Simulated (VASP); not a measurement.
# GaAs (F-43m) in VASP: single point with PBE

Aim: the single point of GaAs with PBE.

All numbers are computed with VASP 6.6.1; they aren't measurements. Logs are shortened: lines on timing, memory, paths and dates and some standing lists are left out, and cuts for length are marked.

**1. The cell of the first run**

It takes space group F-43m (No. 216, cubic). Conventional cell: a = 5.746 Å, b = 5.746 Å, c = 5.746 Å, α = 90.00°, β = 90.00°, γ = 90.00°. Ga (site symmetry -43m) has 4 As at 2.49 Å within 3.3 Å. Within 3.3 Å of As (site symmetry -43m) lie 4 Ga at 2.49 Å.

**2. Single point, PBE**

INCAR

```
SYSTEM = GaAs
PREC     = Accurate       ! precision mode
ENCUT    = 500            ! plane-wave cutoff, eV
EDIFF    = 1E-6           ! SCF threshold, eV
ISMEAR   = 0              ! smearing method
SIGMA    = 0.02           ! smearing width, eV
LREAL    = .FALSE.        ! projectors in reciprocal space
LASPH    = .TRUE.         ! aspherical terms in the spheres
NELM     = 120            ! most SCF steps
ALGO     = Normal         ! electronic algorithm
ISIF     = 2              ! what is computed and relaxed
LWAVE    = .FALSE.        ! write WAVECAR
LCHARG   = .FALSE.        ! write CHGCAR
GGA      = PE             ! functional
NBANDS   = 16             ! bands
GGA_COMPAT= .FALSE.
```

KPOINTS

```
Automatic mesh
0
G
  12 12 12
  0 0 0
```

POSCAR

```
GaAs
1.0
    0.0000000000      2.8729562187      2.8729562187
    2.8729562187      0.0000000000      2.8729562187
    2.8729562187      2.8729562187      0.0000000000
Ga As
1 1
Direct
    0.0000000000      0.0000000000      0.0000000000
    0.2500000000      0.2500000000      0.2500000000
```

Potentials or basis: VASP PAW PBE potentials, release 64 (Ga_d, As).

Command:

```console
cat potpaw_PBE.64/Ga_d/POTCAR potpaw_PBE.64/As/POTCAR > POTCAR
mpirun -np 1 vasp_std > vasp.out
```

OUTCAR:

```text
SYSTEM = GaAs
   PREC = Accurate
   ENCUT = 500
   EDIFF = 1E-6
   ISMEAR = 0
   LREAL = .FALSE.
   LASPH = .TRUE.
   NELM = 120
   ISIF = 2
   GGA = PE

 ion  position               nearest neighbor table
   1  0.000  0.000  0.000-   2 2.49   2 2.49   2 2.49   2 2.49
   2  0.250  0.250  0.250-   1 2.49   1 2.49   1 2.49   1 2.49

  LATTYP: Found a face centered cubic cell.
 ALAT       =     5.7459124374

  Lattice vectors:

 A1 = (   0.0000000000,   2.8729562187,   2.8729562187)
 A2 = (   2.8729562187,   0.0000000000,   2.8729562187)
 A3 = (   2.8729562187,   2.8729562187,   0.0000000000)

Analysis of symmetry for initial positions (statically):
=====================================================================
 Subroutine PRICEL returns:
 Original cell was already a primitive cell.

 Routine SETGRP: Setting up the symmetry group for a
 face centered cubic supercell.

 Subroutine GETGRP returns: Found 24 space group operations
 (whereof 24 operations were pure point group operations)
 out of a pool of 48 trial point group operations.

The static configuration has the point symmetry T_d .

Analysis of symmetry for dynamics (positions and initial velocities):
=====================================================================
 Subroutine PRICEL returns:
 Original cell was already a primitive cell.

 Routine SETGRP: Setting up the symmetry group for a
 face centered cubic supercell.

 Subroutine GETGRP returns: Found 24 space group operations
 (whereof 24 operations were pure point group operations)
 out of a pool of 48 trial point group operations.

The dynamic configuration has the point symmetry T_d .

 Subroutine INISYM returns: Found 24 space group operations
 (whereof 24 operations are pure point group operations),
 and found     1 'primitive' translations

----------------------------------------------------------------------------------------

                                     Primitive cell

  volume of cell :      47.4261

  direct lattice vectors                    reciprocal lattice vectors
     0.000000000  2.872956219  2.872956219    -0.174036763  0.174036763  0.174036763
     2.872956219  0.000000000  2.872956219     0.174036763 -0.174036763  0.174036763
     2.872956219  2.872956219  0.000000000     0.174036763  0.174036763 -0.174036763

  length of vectors
     4.062973649  4.062973649  4.062973649     0.301440516  0.301440516  0.301440516

  position of ions in fractional coordinates (direct lattice)
     0.000000000  0.000000000  0.000000000
     0.250000000  0.250000000  0.250000000

  ion indices of the primitive-cell ions
   primitive index   ion index
                 1           1
                 2           2

----------------------------------------------------------------------------------------

 KPOINTS: Automatic mesh

Automatic generation of k-mesh.
 Grid dimensions read from file:
 generate k-points for:   12   12   12

 Generating k-lattice:

  Cartesian coordinates                     Fractional coordinates (reciprocal lattice)
    -0.014503064  0.014503064  0.014503064     0.083333333  0.000000000  0.000000000
     0.014503064 -0.014503064  0.014503064     0.000000000  0.083333333  0.000000000
     0.014503064  0.014503064 -0.014503064     0.000000000  0.000000000  0.083333333

  Length of vectors
     0.025120043  0.025120043  0.025120043

  Shift w.r.t. Gamma in fractional coordinates (k-lattice)
     0.000000000  0.000000000  0.000000000

 Subroutine IBZKPT returns following result:
 ===========================================

 Found     72 irreducible k-points:

 Following reciprocal coordinates:
            Coordinates               Weight
  0.000000  0.000000  0.000000      1.000000
  0.083333  0.000000  0.000000      8.000000
  0.166667  0.000000  0.000000      8.000000
  0.250000  0.000000  0.000000      8.000000
  0.333333  0.000000  0.000000      8.000000
  0.416667  0.000000  0.000000      8.000000
[... 16 lines left out ...]
  0.500000  0.166667  0.000000     24.000000
 -0.416667  0.166667  0.000000     24.000000
 [... further k-points ...]
   k-points           NKPTS =     72   k-points in BZ     NKDIM =     72   number of bands    NBANDS=     16
   number of dos      NEDOS =    301   number of ions     NIONS =      2
   total plane-waves  NPLWV =  27000
   dimension x,y,z NGX =    30 NGY =   30 NGZ =   30
   dimension x,y,z NGXF=    60 NGYF=   60 NGZF=   60
   ions per type =               1   1
   NGX,Y,Z   is equivalent  to a cutoff of  12.28, 12.28, 12.28 a.u.
   NGXF,Y,Z  is equivalent  to a cutoff of  24.55, 24.55, 24.55 a.u.
 SYSTEM =  GaAs
   PREC   = accura    normal or accurate (medium, high low for compatibility)
   ISTART =      0    job   : 0-new  1-cont  2-samecut
   ICHARG =      2    charge: 1-file 2-atom 10-const
   ISPIN  =      1    spin polarized calculation?
   LNONCOLLINEAR =      F non collinear calculations
   LSORBIT =      F    spin-orbit coupling
   LASPH  =      T    aspherical Exc in radial PAW
   ENCUT  =  500.0 eV  36.75 Ry    6.06 a.u.   7.41  7.41  7.41*2*pi/ulx,y,z
   NELM   =    120;   NELMIN=  2; NELMDL= -5     # of ELM steps
   EDIFF  = 0.1E-05   stopping-criterion for ELM
   LREAL  =      F    real-space projection
[... 7 lines left out ...]
   TEBEG  =    0.0;   TEEND  =   0.0 temperature during run
   PSTRESS=    0.0 pullay stress
   NELECT =      18.0000    total number of electrons
   NUPDOWN=      -1.0000    fix difference up-down
   EMIN   =  10.00;   EMAX   =-10.00  energy-range for DOS
   EFERMI =   0.00;   METHOD = LEGACY
   ISMEAR =     0;   SIGMA  =   0.02  broadening in eV -4-tet -1-fermi 0-gaus
   EFERMI_NEDOS =   21; number of points for ismear=-14 and -15
   IALGO  =     38    algorithm
   IMIX   =      4    mixing-type and parameters
     AMIX     =   0.40;   BMIX     =  1.00
     AMIX_MAG =   1.60;   BMIX_MAG =  1.00
  volume/ion in A,a.u.               =      23.71       160.02
  Fermi-wavevector in a.u.,A,eV,Ry     =   1.185296  2.239884 19.115173  1.404926
  Thomas-Fermi vector in A             =   2.321492
   LORBIT       =      0    0 simple, 1 ext, 2 COOP (PROOUT), +10 PAW based schemes
   GGA     = PE    functional components
   LHFCALC =     F    Hartree Fock is set to
   AEXX    =    0.0000 exact exchange contribution
   IVDW    =     0    specifies the selected vdW correction
   LEPSILON=     F    determine dielectric tensor
   LRPA    =     F    only Hartree local field effects (RPA)
 non-spin polarized calculation
 Gauss-broadening in eV      SIGMA  =   0.02
  energy-cutoff  :      500.00
  volume of cell :       47.43
 maximum number of plane-waves:      1243
 NGX is ok and might be reduce to    30

 number of electron      17.9999987 magnetization

 Free energy of the ion-electron system (eV)
  ---------------------------------------------------
  ext. energy  EPLUGINS =         0.00000000
  ---------------------------------------------------
  free energy    TOTEN  =        -8.27618032 eV

  energy without entropy =       -8.27618032  energy(sigma->0) =       -8.27618032

 E-fermi :   3.5695     XC(G=0):  -9.3718

 val. band max:        3.4865025846   @ k =   0.0000   0.0000   0.0000
 cond. band min:       3.6478281978   @ k =   0.0000   0.0000   0.0000
 fundamental gap:      0.1613256132
 Fermi energy:         3.5694859100

 k-point     1 :       0.0000    0.0000    0.0000
  band No.  band energies     occupation
      1     -11.2387      2.00000
      2     -11.2387      2.00000
      3     -11.2387      2.00000
      4     -11.1707      2.00000
      5     -11.1707      2.00000
      6      -8.9012      2.00000
[... 8 lines left out ...]
     15      13.4898      0.00000
     16      13.4898      0.00000

 k-point     2 :       0.0833    0.0000    0.0000
  band No.  band energies     occupation
      1     -11.2436      2.00000
      2     -11.2373      2.00000
      3     -11.2373      2.00000
      4     -11.1708      2.00000
      5     -11.1708      2.00000
      6      -8.8251      2.00000
[... 8 lines left out ...]
     15      12.9890      0.00000
     16      12.9890      0.00000

 k-point     3 :       0.1667    0.0000    0.0000
  band No.  band energies     occupation
      1     -11.2565      2.00000
      2     -11.2337      2.00000
      3     -11.2337      2.00000
      4     -11.1708      2.00000
      5     -11.1708      2.00000
      6      -8.6035      2.00000
[... 8 lines left out ...]
     15      12.4670      0.00000
     16      12.4670      0.00000

 k-point     4 :       0.2500    0.0000    0.0000
  band No.  band energies     occupation
      1     -11.2731      2.00000
      2     -11.2292      2.00000
      3     -11.2292      2.00000
      4     -11.1704      2.00000
      5     -11.1704      2.00000
      6      -8.2586      2.00000
[... 8 lines left out ...]
     15      12.4416      0.00000
     16      12.4416      0.00000

 k-point     5 :       0.3333    0.0000    0.0000
  band No.  band energies     occupation
      1     -11.2887      2.00000
      2     -11.2253      2.00000
      3     -11.2253      2.00000
      4     -11.1693      2.00000
      5     -11.1693      2.00000
      6      -7.8396      2.00000
[... 8 lines left out ...]
     15      13.0367      0.00000
     16      13.0367      0.00000

 k-point     6 :       0.4167    0.0000    0.0000
  band No.  band energies     occupation
      1     -11.2996      2.00000
      2     -11.2230      2.00000
      3     -11.2230      2.00000
      4     -11.1680      2.00000
      5     -11.1680      2.00000
      6      -7.4527      2.00000
[... 8 lines left out ...]
     15      14.1233      0.00000
     16      14.1233      0.00000
[... 267 lines left out ...]
 k-point    21 :       0.3333    0.1667    0.0000
  band No.  band energies     occupation
      1     -11.2920      2.00000
      2     -11.2214      2.00000
      3     -11.2193      2.00000
      4     -11.1773      2.00000
      5     -11.1659      2.00000
      6      -7.8824      2.00000
[... 8 lines left out ...]
     15      14.0693      0.00000
     16      14.2549      0.00000

 k-point    22 :       0.4167    0.1667    0.0000
  band No.  band energies     occupation
      1     -11.3021      2.00000
      2     -11.2195      2.00000
      3     -11.2164      2.00000
      4     -11.1761      2.00000
      5     -11.1655      2.00000
      6      -7.4767      2.00000
[... 8 lines left out ...]
     15      14.1851      0.00000
     16      15.0621      0.00000

 k-point    23 :       0.5000    0.1667    0.0000
  band No.  band energies     occupation
      1     -11.3077      2.00000
      2     -11.2187      2.00000
      3     -11.2154      2.00000
      4     -11.1737      2.00000
      5     -11.1662      2.00000
      6      -7.1588      2.00000
[... 8 lines left out ...]
     15      14.7582      0.00000
     16      15.1459      0.00000

 k-point    24 :      -0.4167    0.1667    0.0000
  band No.  band energies     occupation
      1     -11.3077      2.00000
      2     -11.2189      2.00000
      3     -11.2162      2.00000
      4     -11.1712      2.00000
      5     -11.1683      2.00000
      6      -7.1083      2.00000
[... 8 lines left out ...]
     15      13.7013      0.00000
     16      14.4071      0.00000

 [... further k-points ...]
[... 5 lines left out ...]
  --------------------------------------------------------------------------------------
  -------------------------------------------------------------------------------------
  Total        0.0385108      0.0385108      0.0385108      0.0000000      0.0000000      0.0000000
  in kB        1.3009960      1.3009960      1.3009960      0.0000000      0.0000000      0.0000000
  external PRESSURE =       1.3009960 kB  Pullay stress =       0.0000000 kB

 VOLUME and BASIS-vectors are now :
 -----------------------------------------------------------------------------
  energy-cutoff  :      500.00
  volume of cell :       47.43
      direct lattice vectors                 reciprocal lattice vectors
     0.000000000  2.872956219  2.872956219    -0.174036763  0.174036763  0.174036763
     2.872956219  0.000000000  2.872956219     0.174036763 -0.174036763  0.174036763
     2.872956219  2.872956219  0.000000000     0.174036763  0.174036763 -0.174036763

 POSITION                                       TOTAL-FORCE (eV/Angst)
 -----------------------------------------------------------------------------------
      0.00000      0.00000      0.00000         0.000000      0.000000      0.000000
      1.43648      1.43648      1.43648        -0.000000     -0.000000     -0.000000
 -----------------------------------------------------------------------------------
    total drift:                                0.000000      0.000000      0.000000

  FREE ENERGIE OF THE ION-ELECTRON SYSTEM (eV)
  ---------------------------------------------------
  free  energy   TOTEN  =        -8.2761803167 eV

  energy  without entropy=       -8.2761803167  energy(sigma->0) =       -8.27618032
```

It took 74 s on 1 thread of Intel Xeon 8481C, shared host; peak memory 0.2 GiB.

What came out:

| Item | Value |
| --- | --- |
| Free energy | -8.2762 eV |
| Pressure | 0.1 GPa |
| Band gap on the k mesh | 0.16 eV |

Caveat: semilocal functionals underestimate gaps, and a narrow one can read as zero.
